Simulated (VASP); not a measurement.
# Al4O (P2_1/m) in VASP: notebook, part 2 of 2

VASP 6.6.1. The steps go on from the part before.

## Step 3: Single point, PBE

INCAR

```
SYSTEM = Al4O
PREC = Accurate
ENCUT = 520
EDIFF = 1E-6
ISMEAR = 0
SIGMA = 0.1
LREAL = .FALSE.
LASPH = .TRUE.
NELM = 80
ALGO = Normal
ISIF = 2
LWAVE = .FALSE.
LCHARG = .TRUE.
GGA = PE
LELF = .TRUE.
LVHAR = .TRUE.
NBANDS = 29
```

KPOINTS

```
Automatic mesh
0
G
  8 14 4
  0 0 0
```

POSCAR

```
Al4O
1.0
    5.0696353175      0.0000000000      0.0343499782
    0.0000000000      2.9165336081      0.0000000000
   -2.2965253254      0.0000000000     10.0098228928
Al O
8 2
Direct
    0.6345167983      0.2500000000      0.1085810756
    0.1464086199      0.7500000000      0.1147520737
    0.8535913801      0.2500000000      0.8852479263
    0.3654832017      0.7500000000      0.8914189244
    0.6670442497      0.7500000000      0.6177713480
    0.1300492014      0.2500000000      0.6746413390
    0.8699507986      0.7500000000      0.3253586610
    0.3329557503      0.2500000000      0.3822286520
    0.5876179801      0.7500000000      0.4177006835
    0.4123820199      0.2500000000      0.5822993165
```

Potentials or basis: VASP PAW PBE potentials, release 64 (Al, O).

The run is started by

```console
> cat potpaw_PBE.64/Al/POTCAR potpaw_PBE.64/O/POTCAR > POTCAR
> mpirun -np 1 vasp_std > vasp.out
```

OUTCAR:

```text
SYSTEM = Al4O
   PREC = Accurate
   ENCUT = 520
   EDIFF = 1E-6
   ISMEAR = 0
   LREAL = .FALSE.
   LASPH = .TRUE.
   NELM = 80
   ISIF = 2
   GGA = PE

 ion  position               nearest neighbor table
   1  0.635  0.250  0.109-   7 2.71   7 2.71   3 2.76   4 2.76   4 2.76   2 2.88   2 2.88   2 2.97
                             2 2.97
   2  0.146  0.750  0.115-   4 2.76   7 2.82   1 2.88   1 2.88   3 2.89   3 2.89   1 2.97   1 2.97
                             8 3.07   8 3.07
   3  0.854  0.250  0.885-   1 2.76   6 2.82   4 2.88   4 2.88   2 2.89   2 2.89   4 2.97   4 2.97
                             5 3.07   5 3.07
   4  0.365  0.750  0.891-   6 2.71   6 2.71   2 2.76   1 2.76   1 2.76   3 2.88   3 2.88   3 2.97
[... 1003 lines left out ...]

 VOLUME and BASIS-vectors are now :
 -----------------------------------------------------------------------------
  energy-cutoff  :      520.00
  volume of cell :      148.23
      direct lattice vectors                 reciprocal lattice vectors
     5.069635318  0.000000000  0.034349978     0.196946691  0.000000000  0.045184922
     0.000000000  2.916533608  0.000000000     0.000000000  0.342872785  0.000000000
    -2.296525325  0.000000000 10.009822893    -0.000675848  0.000000000  0.099746810

 POSITION                                       TOTAL-FORCE (eV/Angst)
 -----------------------------------------------------------------------------------
      2.96741      0.72913      1.10867         0.000194     -0.000000     -0.000166
      0.47871      2.18740      1.15368         0.002083      0.000000     -0.002679
      2.29440      0.72913      8.89050        -0.002083     -0.000000      0.002679
     -0.19430      2.18740      8.93550        -0.000194     -0.000000      0.000166
      1.96294      2.18740      6.20669         0.004386     -0.000000      0.000116
     -0.89003      0.72913      6.75751         0.003033     -0.000000      0.000113
      3.66314      2.18740      3.28667        -0.003033      0.000000     -0.000113
      0.81017      0.72913      3.83748        -0.004386      0.000000     -0.000116
      2.01975      2.18740      4.20129         0.010768     -0.000000     -0.009277
      0.75336      0.72913      5.84288        -0.010768     -0.000000      0.009277
 -----------------------------------------------------------------------------------
    total drift:                                0.000000      0.000000      0.000000

  FREE ENERGIE OF THE ION-ELECTRON SYSTEM (eV)
  ---------------------------------------------------
  free  energy   TOTEN  =       -47.8891274875 eV

  energy  without entropy=      -47.8734206200  energy(sigma->0) =      -47.88127405
```

Wall time 5 min (1 thread of Intel Xeon 6975P-C (Granite Rapids), shared host); peak memory 0.57 GiB.

Results:

* Free energy: -47.8891 eV
* Pressure: -0.1 GPa
* Largest force: 0.014 eV/Å
* Band gap on the k mesh: zero (bands 18 and 19 overlap by 2.65 eV)

Forces in eV/Å, atoms in the order of the input:
```
Al   0.000  0.000  0.000
Al   0.002  0.000 -0.003
Al  -0.002  0.000  0.003
Al   0.000  0.000  0.000
Al   0.004  0.000  0.000
Al   0.003  0.000  0.000
Al  -0.003  0.000  0.000
Al  -0.004  0.000  0.000
O    0.011  0.000 -0.009
O   -0.011  0.000  0.009
```
